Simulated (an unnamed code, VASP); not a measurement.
# Two plane-wave programs on Si31O

```
O Si
1.0
     7.58960    0.00000    0.00000
    -3.79480    6.57279    0.00000
     0.00000    0.00000   12.70990
O Si
1 31
Direct
  0.99487 0.00518 0.41035
  0.00000 0.50000 0.40620
  0.50000 0.00000 0.40620
  0.50000 0.50000 0.40620
  0.00000 0.00000 0.90620
  0.00000 0.50000 0.90620
  0.50000 0.00000 0.90620
  0.50000 0.50000 0.90620
  0.00000 0.00000 0.09380
  0.00000 0.50000 0.09380
  0.50000 0.00000 0.09380
  0.50000 0.50000 0.09380
  0.99534 0.99085 0.59094
  0.00000 0.50000 0.59380
  0.50000 0.00000 0.59380
  0.50000 0.50000 0.59380
  0.17130 0.33680 0.34142
  0.16624 0.83038 0.34595
  0.66667 0.33333 0.34370
  0.66681 0.83412 0.34534
  0.33333 0.16667 0.84370
  0.33333 0.66667 0.84370
  0.83333 0.16667 0.84370
  0.83333 0.66667 0.84370
  0.16667 0.33333 0.15630
  0.16667 0.83333 0.15630
  0.66667 0.33333 0.15630
  0.66667 0.83333 0.15630
  0.33333 0.16667 0.65630
  0.33333 0.66667 0.65630
  0.83333 0.16667 0.65630
  0.83333 0.66667 0.65630
```

Alike in both runs: task relaxation of the atoms; functional PBE; k mesh 3 × 3 × 1; occupations gaussian, width 0.05 eV; collinear spin.

|  | VASP | unnamed code |
| --- | --- | --- |
| version | VASP 6.6.1 | unnamed code |
| potentials or method | VASP PAW PBE potentials, release 64 (O, Si) | scalar-relativistic, plane waves, PAW |
| plane-wave cutoff (eV) | 520 | 420 |
| valence electrons in the cell | 130 | 130 |

```csv
,VASP,unnamed code,unnamed code less VASP
net moment per atom (μB),0.00,0.00,0.000
```

The unnamed code's warnings: seeded moment not kept.

Time and hardware:

|  | VASP | unnamed code |
| --- | --- | --- |
| wall time | not given | 228 s |
| run on | 8 cores (one MPI rank each) | 4 threads |
| processor | AMD EPYC 9R45 (Zen 5) | Arm Neoverse V2 |
| launch command | `mpirun -np 8 vasp_std > vasp.out` | `dft run input.yaml --threads 4 --pin off --max-ram 10240MiB --backend cpu --events-out ev --progress --plain --runs-dir out` |

Each time is that of a single run on a shared host, so it is rough. The unnamed code's time covers its whole relaxation, of 13 steps. The unnamed code was a development build. These times show the scale of the cost.
